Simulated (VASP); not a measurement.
# Mg: single point with r2SCAN

Crystal: Mg.

```
CELL_PARAMETERS angstrom
3.17926 0.00000 0.00000
-1.58963 2.75332 0.00000
0.00000 0.00000 5.15689
ATOMIC_POSITIONS crystal
Mg 0.33333 0.66667 0.25000
Mg 0.66667 0.33333 0.75000
```

```yaml
Program: VASP 6.6.1
Task: single point
Functional: r2SCAN
Potentials_or_basis: VASP PAW PBE potentials, release 64 (Mg)
Cutoff: 520 eV
k_mesh: 11 × 11 × 6
Occupations: methfessel-paxton, width 0.01 eV
Spin: no spin polarisation
Dipole_correction: no
Further_INCAR_settings: ALGO = Normal; EDIFF = 1e-06; NBANDS = 9
```

The pressure is -0.2 GPa and the band gap on the k mesh is zero (bands 2 and 3 overlap by 2.07 eV).

Levels at points of the mesh, in eV from the Fermi level:
```tsv
k point	band 1	band 2	band 3	band 4	band 5	band 6	band 7
(0.00, 0.00, 0.00)	-7.41	-1.88	-1.13	11.85	11.85	12.04	12.04
(0.00, 0.00, 0.50)	-5.91	-5.91	5.51	5.51	12.61	12.61	12.61
```

Wall time 53 s on 1 thread of Intel Xeon 8481C, with other jobs on the host, peak memory 0.18 GiB.

Caveat: the PAW data sets were made with another functional, which shifts forces and pressure a little.
